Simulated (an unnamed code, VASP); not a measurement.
**V in VASP and in the unnamed code**

```
V
1.0
     2.29552    0.00000    0.00000
     0.00000    2.29552    0.00000
     0.00000    0.00000   23.80000
V
1
Direct
  0.50000 0.50000 0.29412
```

Alike in both runs: task relaxation of the atoms; functional PBE; k mesh 11 × 11 × 1; occupations fermi-dirac, width 0.05 eV; collinear spin.

|  | VASP | unnamed code |
| --- | --- | --- |
| version | VASP 6.6.1 | unnamed code |
| potentials or method | VASP PAW PBE potentials, release 64 (V_sv), cutoff 450 eV | all-electron LAPW, scalar-relativistic |

|  | VASP | unnamed code | unnamed code less VASP |
| --- | --- | --- | --- |
| net moment per atom (μB) | 0.00 | 0.00 | -0.001 |

The unnamed code ran all-electron here, and VASP with PAW potentials.

Noted on VASP's run: the relaxation stopped at its first step, so nothing moved. Noted on the unnamed code's run: the relaxation stopped at its first step, so nothing moved.

Cost of the runs:

|  | VASP | unnamed code |
| --- | --- | --- |
| wall time | not given | 18 s |
| run on | 4 cores (one MPI rank each) | 2 threads |
| processor | Intel Xeon Platinum 8259CL (Skylake/Cascade Lake) | Intel Xeon Platinum 8375C (Ice Lake) |
| launch command | `mpirun -np 4 vasp_std > vasp.out` | `dft run input.yaml --threads 2 --pin off --max-ram 8192MiB --backend cpu --events-out ev --progress --plain --runs-dir out` |

Each run was timed once on a host shared with other jobs, which can slow it. The unnamed code's time covers its whole relaxation. The unnamed code was a development build.
